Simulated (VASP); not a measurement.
CdAg3:

```xyz
4
Lattice="-2.0768 2.0768 4.1741 2.0768 -2.0768 4.1741 2.0768 2.0768 -4.1741" Properties=species:S:1:pos:R:3 pbc="T T T"
Cd    0.0000    0.0000    0.0000
Ag    0.0000    2.0768    2.0870
Ag    2.0768    0.0000    2.0870
Ag    0.0000    0.0000    4.1741
```

Base run:

| Quantity | Value |
| --- | --- |
| Program | VASP 6.6.1 |
| Functional | PBEsol |
| Potentials or basis | VASP PAW PBE potentials, release 64 (Cd, Ag) |
| Cutoff | 520 eV |
| k mesh | 8 × 8 × 8 |
| Occupations | methfessel-paxton, width 0.05 eV |
| Spin | no spin polarisation |

Its results: band gap on the k mesh zero (an odd number of electrons rules out a gap without spin polarisation); pressure -3.7 GPa.

Question: The run is repeated on the same cell with these changes: functional from PBEsol to BLYP; further incar settings from ALGO = Normal; EDIFF = 1e-07; NBANDS = 30 to ALGO = Normal; EDIFF = 1e-06; NBANDS = 30. What comes out?

Answer: Band gap on the k mesh zero (an odd number of electrons rules out a gap without spin polarisation); pressure 9.8 GPa.

Caveats: the PAW data sets were made with another functional, which shifts forces and pressure a little; the cell stands under tension (at least some runs); the cell stands under pressure (at least some runs).

Wall times with 4 atoms in the input: PBEsol single point, 3.4 min; BLYP single point, 3.7 min. They ran on one MPI rank of AMD EPYC 7R43 (Zen 3). Launch command: `mpirun -np 1 vasp_std > vasp.out`. The times give a sense of scale, and aren't a controlled comparison. The hosts were shared with other jobs, which can slow a run.
